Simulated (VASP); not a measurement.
# Si (P6/mmm) in VASP: a series of runs

The runs below take Si through relaxation of cell and atoms, with PBE.

All numbers are computed with VASP 6.6.1; they aren't measurements. Logs are shortened: lines on timing, memory, paths and dates and some standing lists are left out, and cuts for length are marked.

## Step 1: The cell of the first run

It takes space group P6/mmm (No. 191, hexagonal). Conventional cell: a = 2.527 Å, b = 2.527 Å, c = 2.373 Å, α = 90.00°, β = 90.00°, γ = 120.00°. Si (site symmetry 6/mmm) has 8 Si at 2.37 to 2.53 Å within 3.1 Å.

This isn't the form of Si at room conditions, which is diamond.

## Step 2: Relaxation of cell and atoms, PBE, target pressure 10 GPa, at which the enthalpy is minimised

INCAR

```
SYSTEM = Si
PREC = Accurate
ENCUT = 500
EDIFF = 1E-7
ISMEAR = 1
SIGMA = 0.05
LREAL = .FALSE.
LASPH = .TRUE.
NELM = 120
ALGO = Normal
ISIF = 3
LWAVE = .FALSE.
LCHARG = .FALSE.
GGA = PE
IBRION = 2
NSW = 50
EDIFFG = -0.01
PSTRESS = 100.0
GGA_COMPAT = .FALSE.
NELMIN = 4
```

KPOINTS

```
Automatic mesh
0
G
  12 12 12
  0 0 0
```

POSCAR

```
Si
1.0
    2.5270000000      0.0000000000      0.0000000000
   -1.2635000000      2.1884462000      0.0000000000
    0.0000000000      0.0000000000      2.3730000000
Si
1
Direct
    0.0000000000      0.0000000000      0.0000000000
```

Potentials or basis: VASP PAW PBE potentials, release 64 (Si).

On the command line:

```
$ cat potpaw_PBE.64/Si/POTCAR > POTCAR
$ mpirun -np 1 vasp_std > vasp.out
```

OUTCAR:

```text
SYSTEM = Si
   PREC = Accurate
   ENCUT = 500
   EDIFF = 1E-7
   ISMEAR = 1
   LREAL = .FALSE.
   LASPH = .TRUE.
   NELM = 120
   ISIF = 3
   GGA = PE
   IBRION = 2
   NSW = 50
   EDIFFG = -0.01
   PSTRESS = 100.0
   NELMIN = 4

 ion  position               nearest neighbor table
   1  0.000  0.000  0.000-

  LATTYP: Found a hexagonal cell.
 ALAT       =     2.5270000000
 C/A-ratio  =     0.9390581717

  Lattice vectors:

 A1 = (   2.5270000000,   0.0000000000,   0.0000000000)
 A2 = (  -1.2635000000,   2.1884462000,   0.0000000000)
 A3 = (   0.0000000000,   0.0000000000,   2.3730000000)

Analysis of symmetry for initial positions (statically):
=====================================================================
 Subroutine PRICEL returns:
 Original cell was already a primitive cell.

 Routine SETGRP: Setting up the symmetry group for a
 hexagonal supercell.

 Subroutine GETGRP returns: Found 24 space group operations
 (whereof 24 operations were pure point group operations)
 out of a pool of 24 trial point group operations.

The static configuration has the point symmetry D_6h.

Analysis of symmetry for dynamics (positions and initial velocities):
=====================================================================
 Subroutine PRICEL returns:
 Original cell was already a primitive cell.

 Routine SETGRP: Setting up the symmetry group for a
 hexagonal supercell.

 Subroutine GETGRP returns: Found 24 space group operations
 (whereof 24 operations were pure point group operations)
 out of a pool of 24 trial point group operations.

The dynamic configuration has the point symmetry D_6h.

 Subroutine INISYM returns: Found 24 space group operations
 (whereof 24 operations are pure point group operations),
 and found     1 'primitive' translations

----------------------------------------------------------------------------------------

                                     Primitive cell

  volume of cell :      13.1232

  direct lattice vectors                    reciprocal lattice vectors
     2.527000000  0.000000000  0.000000000     0.395726157  0.228472603  0.000000000
    -1.263500000  2.188446200  0.000000000     0.000000000  0.456945206  0.000000000
     0.000000000  0.000000000  2.373000000     0.000000000  0.000000000  0.421407501

  length of vectors
     2.527000000  2.527000004  2.373000000     0.456945207  0.456945206  0.421407501

  position of ions in fractional coordinates (direct lattice)
     0.000000000  0.000000000  0.000000000

  ion indices of the primitive-cell ions
   primitive index   ion index
                 1           1

----------------------------------------------------------------------------------------

 KPOINTS: Automatic mesh

Automatic generation of k-mesh.
 Grid dimensions read from file:
 generate k-points for:   12   12   12

 Generating k-lattice:

  Cartesian coordinates                     Fractional coordinates (reciprocal lattice)
     0.032977180  0.019039384  0.000000000     0.083333333  0.000000000  0.000000000
     0.000000000  0.038078767  0.000000000     0.000000000  0.083333333  0.000000000
     0.000000000  0.000000000  0.035117292     0.000000000  0.000000000  0.083333333

  Length of vectors
     0.038078767  0.038078767  0.035117292

  Shift w.r.t. Gamma in fractional coordinates (k-lattice)
     0.000000000  0.000000000  0.000000000

 Subroutine IBZKPT returns following result:
 ===========================================

 Found    133 irreducible k-points:

 Following reciprocal coordinates:
            Coordinates               Weight
  0.000000  0.000000  0.000000      1.000000
  0.083333  0.000000  0.000000      6.000000
  0.166667  0.000000  0.000000      6.000000
  0.250000  0.000000  0.000000      6.000000
  0.333333 -0.000000  0.000000      6.000000
  0.416667 -0.000000  0.000000      6.000000
[... 16 lines left out ...]
  0.250000  0.000000  0.083333     12.000000
  0.333333 -0.000000  0.083333     12.000000
 [... further k-points ...]
   k-points           NKPTS =    133   k-points in BZ     NKDIM =    133   number of bands    NBANDS=      6
   number of dos      NEDOS =    301   number of ions     NIONS =      1
   total plane-waves  NPLWV =   5832
   dimension x,y,z NGX =    18 NGY =   18 NGZ =   18
   dimension x,y,z NGXF=    36 NGYF=   36 NGZF=   36
   ions per type =               1
   NGX,Y,Z   is equivalent  to a cutoff of  11.84, 11.84, 12.61 a.u.
   NGXF,Y,Z  is equivalent  to a cutoff of  23.68, 23.68, 25.22 a.u.
 SYSTEM =  Si
   PREC   = accura    normal or accurate (medium, high low for compatibility)
   ISTART =      0    job   : 0-new  1-cont  2-samecut
   ICHARG =      2    charge: 1-file 2-atom 10-const
   ISPIN  =      1    spin polarized calculation?
   LNONCOLLINEAR =      F non collinear calculations
   LSORBIT =      F    spin-orbit coupling
   LASPH  =      T    aspherical Exc in radial PAW
   ENCUT  =  500.0 eV  36.75 Ry    6.06 a.u.   4.61  4.61  4.33*2*pi/ulx,y,z
   NELM   =    120;   NELMIN=  4; NELMDL= -5     # of ELM steps
   EDIFF  = 0.1E-06   stopping-criterion for ELM
   LREAL  =      F    real-space projection
   EDIFFG = -.1E-01   stopping-criterion for IOM
   NSW    =     50    number of steps for IOM
   IBRION =      2    ionic relax: 0-MD 1-quasi-New 2-CG
   NFREE  =      1    steps in history (QN), initial steepest desc. (CG)
   ISIF   =      3    stress and relaxation
   ISYM   =      2    0-nonsym 1-usesym 2-fastsym
   POTIM  = 0.5000    time-step for ionic-motion
   TEBEG  =    0.0;   TEEND  =   0.0 temperature during run
   PSTRESS=  100.0 pullay stress
   NELECT =       4.0000    total number of electrons
   NUPDOWN=      -1.0000    fix difference up-down
   EMIN   =  10.00;   EMAX   =-10.00  energy-range for DOS
   EFERMI =   0.00;   METHOD = LEGACY
   ISMEAR =     1;   SIGMA  =   0.05  broadening in eV -4-tet -1-fermi 0-gaus
   EFERMI_NEDOS =   21; number of points for ismear=-14 and -15
   IALGO  =     38    algorithm
   IMIX   =      4    mixing-type and parameters
     AMIX     =   0.40;   BMIX     =  1.00
     AMIX_MAG =   1.60;   BMIX_MAG =  1.00
  volume/ion in A,a.u.               =      13.12        88.56
  Fermi-wavevector in a.u.,A,eV,Ry     =   1.101747  2.082000 16.515384  1.213846
  Thomas-Fermi vector in A             =   2.238179
   LORBIT       =      0    0 simple, 1 ext, 2 COOP (PROOUT), +10 PAW based schemes
   GGA     = PE    functional components
   LHFCALC =     F    Hartree Fock is set to
   AEXX    =    0.0000 exact exchange contribution
   IVDW    =     0    specifies the selected vdW correction
   LEPSILON=     F    determine dielectric tensor
   LRPA    =     F    only Hartree local field effects (RPA)
 conjugate gradient relaxation of ions
 non-spin polarized calculation
 Methfessel and Paxton  Order N= 1 SIGMA  =   0.05
  energy-cutoff  :      500.00
  volume of cell :       13.12
 maximum number of plane-waves:       345
   NGX =  9   NGY =  9   NGZ =  9

--------------------------------------- Ionic step        1  -------------------------------------------

 number of electron       3.9999999 magnetization

 Free energy of the ion-electron system (eV)
  ---------------------------------------------------
  ext. energy  EPLUGINS =         0.00000000
  ---------------------------------------------------
  free energy    TOTEN  =        -4.99300021 eV

  energy without entropy =       -4.99260653  energy(sigma->0) =       -4.99286899

------------------------ aborting loop because EDIFF is reached ----------------------------------------

  FORCE on cell =-STRESS in cart. coord.  units (eV):
  Direction    XX          YY          ZZ          XY          YZ          ZX
  --------------------------------------------------------------------------------------
  -------------------------------------------------------------------------------------
  Total        1.4504250      1.4504250      2.1410428      0.0000000     -0.0000000      0.0000000
  in kB      177.0789801    177.0789808    261.3948836      0.0000000     -0.0000000      0.0000000
  external PRESSURE =     105.1842815 kB  Pullay stress =     100.0000000 kB
[... 24 lines left out ...]
--------------------------------------- Ionic step        2  -------------------------------------------

 number of electron       4.0000000 magnetization

 E-fermi :   9.5185     XC(G=0): -11.0247

 val. band max:        9.5169271038   @ k =   0.2500   0.0833   0.2500
 cond. band min:       9.5318160518   @ k =   0.3333   0.2500   0.4167
 fundamental gap:      0.0148889480
 Fermi energy:         9.5185427966

 k-point     1 :       0.0000    0.0000    0.0000
  band No.  band energies     occupation
      1      -4.5076      2.00000
      2      16.5970      0.00000
      3      16.7274      0.00000
      4      20.3821      0.00000
      5      20.3821      0.00000
      6      22.0992      0.00000
[... 199 lines left out ...]
 k-point    24 :       0.3333   -0.0000    0.0833
  band No.  band energies     occupation
      1      -1.2187      2.00000
      2       7.8671      2.00000
      3      15.8364      0.00000
      4      15.8940      0.00000
      5      18.7387      0.00000
      6      24.9040      0.00000

 [... further k-points ...]

------------------------ aborting loop because EDIFF is reached ----------------------------------------

  FORCE on cell =-STRESS in cart. coord.  units (eV):
  Direction    XX          YY          ZZ          XY          YZ          ZX
  --------------------------------------------------------------------------------------
  -------------------------------------------------------------------------------------
  Total        0.3340577      0.3340577     -0.1725108      0.0000000     -0.0000000      0.0000000
  in kB       36.1063257     36.1063259    -18.6456753      0.0000000     -0.0000000      0.0000000
  external PRESSURE =     -82.1443412 kB  Pullay stress =     100.0000000 kB
[... 209 lines left out ...]
--------------------------------------- Ionic step        8  -------------------------------------------

 number of electron       4.0000000 magnetization

 Free energy of the ion-electron system (eV)
  ---------------------------------------------------
  ext. energy  EPLUGINS =         0.00000000
  ---------------------------------------------------
  free energy    TOTEN  =        -5.07526949 eV

  energy without entropy =       -5.07493686  energy(sigma->0) =       -5.07515862

 E-fermi :  10.3515     XC(G=0): -11.2802

 val. band max:       10.3417703061   @ k =   0.5000   0.0000   0.4167
 cond. band min:      10.3582986452   @ k =   0.3333   0.2500   0.4167
 fundamental gap:      0.0165283391
 Fermi energy:        10.3515295258

 k-point     1 :       0.0000    0.0000    0.0000
  band No.  band energies     occupation
      1      -4.2426      2.00000
      2      17.7076      0.00000
      3      18.1484      0.00000
      4      21.7235      0.00000
      5      21.7235      0.00000
      6      23.0765      0.00000
[... 199 lines left out ...]
 k-point    24 :       0.3333   -0.0000    0.0833
  band No.  band energies     occupation
      1      -0.8305      2.00000
      2       8.5530      2.00000
      3      16.8775      0.00000
      4      16.8777      0.00000
      5      20.0643      0.00000
      6      26.6120      0.00000

 [... further k-points ...]

------------------------ aborting loop because EDIFF is reached ----------------------------------------

  FORCE on cell =-STRESS in cart. coord.  units (eV):
  Direction    XX          YY          ZZ          XY          YZ          ZX
  --------------------------------------------------------------------------------------
  -------------------------------------------------------------------------------------
  Total        0.8700033      0.8700033      0.8692379      0.0000000     -0.0000000      0.0000000
  in kB      100.1026736    100.1026741    100.0146055      0.0000000     -0.0000000      0.0000000
  external PRESSURE =       0.0733177 kB  Pullay stress =     100.0000000 kB
[... 20 lines left out ...]
  energy  without entropy=       -5.0749368633  energy(sigma->0) =       -5.07515862

  enthalpy is  TOTEN    =        -4.2061585335 eV   P V=        0.8691109604

 reached required accuracy - stopping structural energy minimisation
```

Run time: 24 s. Hardware: 1 thread of Intel Xeon Platinum 8259CL at 2.50GHz (Skylake/Cascade Lake), shared host; peak memory 0.12 GiB.

What came out:

| Item | Value |
| --- | --- |
| Free energy | -5.0753 eV |
| Relaxed volume | 13.92 Å³/atom |
| Relaxed cell | a = 2.559 Å, b = 2.559 Å, c = 2.455 Å, α = 90.00°, β = 90.00°, γ = 120.00° |
| Space group after relaxing (to 0.1 Å) | P6/mmm (No. 191) |
| Energy change on relaxing (the run minimises the enthalpy) | -82.3 meV/atom |
| Ionic steps | 8 |
| Pressure after relaxing | 10.0 GPa |
| Band gap on the k mesh | zero (bands 2 and 3 overlap by 12.13 eV) |

Step by step:
```tsv
step	energy change (eV)	largest force (eV/Å)	pressure (GPa)	volume (Å³)
1	0.0000	0.0000	20.52	13.12
2	-0.1127	0.0000	1.79	14.82
3	-0.0865	0.0000	9.28	14.00
4	-0.0850	0.0000	9.54	13.98
5	-0.0819	0.0000	9.95	13.93
6	-0.0839	0.0000	9.73	13.95
7	-0.0815	0.0000	10.14	13.91
8	-0.0823	0.0000	10.01	13.92
```

Final structure:
```
CELL_PARAMETERS angstrom
2.55913 0.00000 0.00000
-1.27956 2.21627 0.00000
0.00000 0.00000 2.45512
ATOMIC_POSITIONS crystal
Si 0.00000 0.00000 0.00000
```

Levels at points of the mesh, in eV from the Fermi level:
```tsv
k point	band 1	band 2	band 3	band 4	band 5
(0.00, 0.00, 0.00)	-14.59	7.36	7.80	11.37	11.37
(0.50, 0.00, 0.00)	-7.59	-7.11	5.69	6.74	13.16
(0.00, 0.00, 0.50)	-9.68	-7.58	15.07	15.07	15.41
(0.50, 0.00, 0.50)	-3.24	-2.04	-1.82	1.27	9.40
```

Caveat: the cell is relaxed towards a set pressure, so the run minimises the enthalpy, not the energy. PBE usually gives volumes a little too large and moduli too small.

## Step 3: Relaxation of cell and atoms, PBE, target pressure 20 GPa, at which the enthalpy is minimised

INCAR

```
SYSTEM = Si
PREC = Accurate ; ENCUT = 500
EDIFF = 1E-7 ; ISMEAR = 1
SIGMA = 0.05 ; LREAL = .False.
LASPH = .True. ; NELM = 120
ALGO = Normal ; ISIF = 3
LWAVE = .False. ; LCHARG = .False.
GGA = PE ; IBRION = 2
NSW = 50 ; EDIFFG = -0.01
PSTRESS = 200.0 ; GGA_COMPAT = .False.
NELMIN = 4
```

KPOINTS

```
Automatic mesh
0
Gamma
  12 12 12
  0 0 0
```

POSCAR is that of step 2.

Potentials or basis: VASP PAW PBE potentials, release 64 (Si).

On the command line:

```
$ cat potpaw_PBE.64/Si/POTCAR > POTCAR
$ mpirun -np 1 vasp_std > vasp.out
```

Wall time 26 s (1 thread of Intel Xeon Platinum 8259CL at 2.50GHz (Skylake/Cascade Lake), shared host); peak memory 0.12 GiB.

The run converged. Its results:

```yaml
Free_energy: -5.0025 eV
Relaxed_volume: 13.13 Å³/atom
Relaxed_cell: a = 2.508 Å, b = 2.508 Å, c = 2.411 Å, α = 90.00°, β = 90.00°, γ = 120.00°
Space_group_after_relaxing_to_0.1_Å: P6/mmm (No. 191)
Energy_change_on_relaxing_the_run_minimises_the_enthalpy: -9.5 meV/atom
Ionic_steps: 10
Pressure_after_relaxing: 20.0 GPa
Band_gap_on_the_k_mesh: zero (bands 2 and 3 overlap by 12.43 eV)
```

Step by step:
| step | energy change (eV) | largest force (eV/Å) | pressure (GPa) | volume (Å³) |
| --- | --- | --- | --- | --- |
| 1 | 0.0000 | 0.0000 | 20.52 | 13.12 |
| 2 | -0.0164 | 0.0000 | 18.81 | 13.20 |
| 3 | -0.0158 | 0.0000 | 19.18 | 13.18 |
| 4 | -0.0143 | 0.0000 | 19.45 | 13.17 |
| 5 | -0.0151 | 0.0000 | 19.34 | 13.18 |
| 6 | -0.0032 | 0.0000 | 20.71 | 13.08 |
| 7 | -0.0096 | 0.0000 | 19.97 | 13.13 |
| 8 | -0.0098 | 0.0000 | 19.96 | 13.13 |
| 9 | -0.0092 | 0.0000 | 20.04 | 13.13 |
| 10 | -0.0095 | 0.0000 | 19.99 | 13.13 |

Final structure:
```yaml
crystal:
  lattice:
    - [2.50788, 0.00000, 0.00000]
    - [-1.25394, 2.17188, 0.00000]
    - [0.00000, 0.00000, 2.41094]
  atoms:
    - { symbol: Si, position: [0.00000, 0.00000, 0.00000] }
```

Levels at points of the mesh, in eV from the Fermi level:
| k point | band 1 | band 2 | band 3 | band 4 | band 5 | band 6 |
| --- | --- | --- | --- | --- | --- | --- |
| (0.00, 0.00, 0.00) | -15.11 | 7.39 | 8.17 | 12.16 | 12.16 | 13.04 |
| (0.50, 0.00, 0.00) | -7.70 | -7.46 | 6.07 | 6.85 | 13.96 | 15.31 |
| (0.00, 0.00, 0.50) | -9.92 | -7.98 | 15.83 | 15.83 | 16.17 | 16.17 |
| (0.50, 0.00, 0.50) | -3.37 | -2.09 | -1.60 | 1.04 | 10.04 | 13.23 |

Caveat: the cell is relaxed towards a set pressure, so the run minimises the enthalpy, not the energy.

## Step 4: Relaxation of cell and atoms, PBE, target pressure 30 GPa, at which the enthalpy is minimised

INCAR

```
SYSTEM = Si
PREC = Accurate
ENCUT = 500
EDIFF = 1E-7
ISMEAR = 1
SIGMA = 0.05
LREAL = .FALSE.
LASPH = .TRUE.
NELM = 120
ALGO = Normal
ISIF = 3
LWAVE = .FALSE.
LCHARG = .FALSE.
GGA = PE
IBRION = 2
NSW = 50
EDIFFG = -0.01
PSTRESS = 300.0
GGA_COMPAT = .FALSE.
NELMIN = 4
```

KPOINTS

```
Automatic mesh
0
G
  12 12 12
  0 0 0
```

POSCAR is that of step 3.

On the command line:

```
$ cat potpaw_PBE.64/Si/POTCAR > POTCAR
$ mpirun -np 1 vasp_std > vasp.out
```

Run time: 29 s. Hardware: 1 thread of Intel Xeon Platinum 8259CL at 2.50GHz (Skylake/Cascade Lake), shared host; peak memory 0.12 GiB.

The run converged. Its results:

| Quantity | Value |
| --- | --- |
| Free energy | -4.9066 eV |
| Relaxed volume | 12.51 Å³/atom |
| Relaxed cell | a = 2.467 Å, b = 2.467 Å, c = 2.374 Å, α = 90.00°, β = 90.00°, γ = 120.00° |
| Space group after relaxing (to 0.1 Å) | P6/mmm (No. 191) |
| Energy change on relaxing (the run minimises the enthalpy) | +86.4 meV/atom |
| Ionic steps | 10 |
| Pressure after relaxing | 30.0 GPa |
| Band gap on the k mesh | zero (bands 2 and 3 overlap by 12.70 eV) |

Step by step:
```tsv
step	energy change (eV)	largest force (eV/Å)	pressure (GPa)	volume (Å³)
1	0.0000	0.0000	20.52	13.12
2	0.2816	0.0000	47.40	11.70
3	0.0978	0.0000	31.05	12.46
4	0.1002	0.0000	31.28	12.45
5	0.0926	0.0000	30.24	12.49
6	0.0951	0.0000	30.83	12.47
7	0.0955	0.0000	30.88	12.47
8	0.0956	0.0000	30.89	12.46
9	0.0774	0.0000	29.16	12.56
10	0.0864	0.0000	30.01	12.51
```

Final structure:
```xyz
1
Lattice="2.4670 0.0000 0.0000 -1.2335 2.1365 0.0000 0.0000 0.0000 2.3741" Properties=species:S:1:pos:R:3 pbc="T T T"
Si    0.0000    0.0000    0.0000
```

Levels at points of the mesh, in eV from the Fermi level:
| k point | band 1 | band 2 | band 3 | band 4 | band 5 |
| --- | --- | --- | --- | --- | --- |
| (0.00, 0.00, 0.00) | -15.57 | 7.42 | 8.50 | 12.81 | 12.81 |
| (0.50, 0.00, 0.00) | -7.82 | -7.77 | 6.37 | 6.92 | 14.66 |
| (0.00, 0.00, 0.50) | -10.13 | -8.33 | 16.18 | 16.18 | 17.11 |
| (0.50, 0.00, 0.50) | -3.49 | -2.15 | -1.44 | 0.82 | 10.58 |

Caveat: the cell is relaxed towards a set pressure, so the run minimises the enthalpy, not the energy.

[end of part 1 of 2]

The gap in the log of VASP goes by the Fermi energy; the results here count the filled bands.